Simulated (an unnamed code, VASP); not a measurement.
NbTe in VASP and in the unnamed code

```
CELL_PARAMETERS angstrom
3.62738 0.00000 0.00000
-1.81369 3.14141 0.00000
0.00000 0.00000 3.61880
ATOMIC_POSITIONS crystal
Te 0.66667 0.33333 0.00000
Nb 0.00000 0.00000 0.50000
```

Alike in both runs: task single point; functional PBE0; k mesh 4 × 4 × 4; occupations fermi-dirac, width 0.05 eV; no spin polarisation.

|  | VASP | unnamed code |
| --- | --- | --- |
| version | VASP 6.6.1 | unnamed code |
| potentials or method | VASP PAW PBE potentials, release 64 (Te, Nb_sv) | unnamed-code PAW |
| plane-wave cutoff (eV) | 520 | 420 |
| valence electrons in the cell | 19 | 29 |

```csv
,VASP,unnamed code,unnamed code less VASP
gap on the k mesh at the Fermi level (eV),none,none,-
pressure (GPa),2.3,3.1,+0.87
"traceless stress, the component that is largest in VASP (GPa)",-1.55,-1.37,+0.181
```

A gap of «none» marks a metal or a gap that the smearing closes. VASP's potentials hold 19 valence electrons a cell and the unnamed code's 29, so a difference there can come from the potentials and not from the codes.

The k mesh is coarse, so the values compare programs but aren't converged. Spin-orbit coupling is off throughout.

Time and hardware:

|  | VASP | unnamed code |
| --- | --- | --- |
| wall time | not given | 33 s |
| run on | 1 core | 2 threads |
| processor | AMD EPYC 7R13 (Zen 3) | Intel Xeon at 2.5 GHz (Skylake/Cascade Lake) |
| launch command | `mpirun -np 1 vasp_std > vasp.out` | `dft run input.yaml --threads 2 --pin off --max-ram 5632MiB --backend cpu --events-out ev --progress --plain --runs-dir out` |

Each time is that of a single run on a host shared with other jobs, which can slow it. A run may also have computed things that aren't shown. The unnamed code was a development build.
